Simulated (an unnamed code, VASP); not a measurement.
# One calculation of YPd3, two programs

```
Y Pd
1.0
     4.09992    0.00000    0.00000
     0.00000    4.09992    0.00000
     0.00000    0.00000    4.09992
Y Pd
1 3
Direct
  0.00000 0.00000 0.00000
  0.50000 0.50000 0.00000
  0.50000 0.00000 0.50000
  0.00000 0.50000 0.50000
```

Alike in both runs: task single point; functional PBEsol; k mesh 10 × 10 × 10; occupations fermi-dirac, width 0.05 eV; no spin polarisation.

```csv
,VASP,unnamed code
version,VASP 6.6.1,unnamed code
potentials or method,"VASP PAW PBE potentials, release 64 (Y_sv, Pd), cutoff 520 eV","all-electron LAPW, scalar-relativistic"
```

```csv
,VASP,unnamed code,unnamed code less VASP
pressure (GPa),-4.4,-4.3,+0.08
```

VASP's potentials were made for PBE, not for PBEsol. The unnamed code ran all-electron here, and VASP with PAW potentials.

Time and hardware:

|  | VASP | unnamed code |
| --- | --- | --- |
| wall time | not given | 110 s |
| run on | 1 core | 1 thread |
| processor | Intel Xeon Platinum 8488C (Sapphire Rapids) | Arm Neoverse V2 |
| launch command | `mpirun -np 1 vasp_std > vasp.out` | `dft run input.yaml --threads 1 --pin off --max-ram 4096MiB --backend cpu --events-out ev --progress --plain --runs-dir out` |

Each time is that of a single run on a shared host, so it is rough. A run may also have computed things that aren't shown. The unnamed code was a development build.
